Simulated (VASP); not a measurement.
Set up this calculation in VASP 6.6.1, as the native input.

```yaml
Task: single point
Functional: PBE
Potentials_or_basis: VASP PAW PBE potentials, release 64 (Mn_pv, O)
Cutoff: 520 eV
k_mesh: 8 × 8 × 8
Occupations: fermi-dirac, width 0.1 eV
Spin: no spin polarisation
Dipole_correction: no
Further_INCAR_settings: ALGO = Normal; EDIFF = 1e-06; NBANDS = 16
```

The structure of MnO lies in POSCAR:

```
MnO
1.0
    0.0000000000      2.2040000000      2.2040000000
    2.2040000000      0.0000000000      2.2040000000
    2.2040000000      2.2040000000      0.0000000000
Mn O
1 1
Direct
    0.0000000000      0.0000000000      0.0000000000
    0.5000000000      0.5000000000      0.5000000000
```

One way to write it, as run:

INCAR

```
ALGO     = Normal         # electronic algorithm
EDIFF    = 1E-6           # SCF threshold, eV
ENCUT    = 520            # plane-wave cutoff, eV
GGA      = PE             # functional
ISIF     = 2              # what is computed and relaxed
ISMEAR   = -1             # smearing method
LASPH    = True           # aspherical terms in the spheres
LCHARG   = False          # write CHGCAR
LREAL    = False          # projectors in reciprocal space
LWAVE    = False          # write WAVECAR
NBANDS   = 16             # bands
NELM     = 100            # most SCF steps
PREC     = Accurate       # precision mode
SIGMA    = 0.1            # smearing width, eV
```

KPOINTS

```
k-points
0
Gamma
  8 8 8
```

Potentials or basis: VASP PAW PBE potentials, release 64 (Mn_pv, O).

Launch:

```sh
$ cat potpaw_PBE.64/Mn_pv/POTCAR potpaw_PBE.64/O/POTCAR > POTCAR
$ mpirun -np 1 vasp_std > vasp.out
```

It gave:

The pressure is -30.7 GPa.

Caveat: an odd number of electrons without spin polarisation forces a metal; a magnetic or distorted state may lie lower; the run has no spin polarisation.

Run time: 11 s on 1 thread of AMD EPYC 7R13 Processor (Zen 3), with other jobs on the host, peak memory 0.11 GiB.
